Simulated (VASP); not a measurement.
A run of VASP 6.6.1:

File INCAR:

```
PREC = Accurate
ENCUT = 600
EDIFF = 1E-6
ISMEAR = 0
SIGMA = 0.2
LREAL = F
LASPH = T
NELM = 120
ALGO = Normal
ISIF = 2
LWAVE = F
LCHARG = T
GGA = PE
LELF = T
LVHAR = T
NBANDS = 12
GGA_COMPAT = F
```

The input KPOINTS:

```
Automatic mesh
0
Gamma
  7 7 5
```

File POSCAR:

```
PC
1.0
    2.5358080121     -1.4863771335     -0.0237694227
    2.5358080121      1.4863771335     -0.0237694227
   -1.7167571775      0.0000000000      2.4123240733
P C
1 1
Direct
    0.0000000000      0.0000000000      0.0000000000
    0.5000000000      0.5000000000      0.5000000000
```

Potentials or basis: VASP PAW PBE potentials, release 64 (P, C).

The run is started by

```sh
$ cat potpaw_PBE.64/P/POTCAR potpaw_PBE.64/C/POTCAR > POTCAR
$ mpirun -np 1 vasp_std > vasp.out
```

Hardware: 1 thread of AMD EPYC 7R43 64-Core Processor (Zen 3), with other jobs on the host.

Task: How long does it take, and how much memory?

Result: Run time: 21 s on 1 thread of AMD EPYC 7R43 64-Core Processor (Zen 3) (shared host), peak memory 0.11 GiB. Counts: scf iterations 11, k points 72.
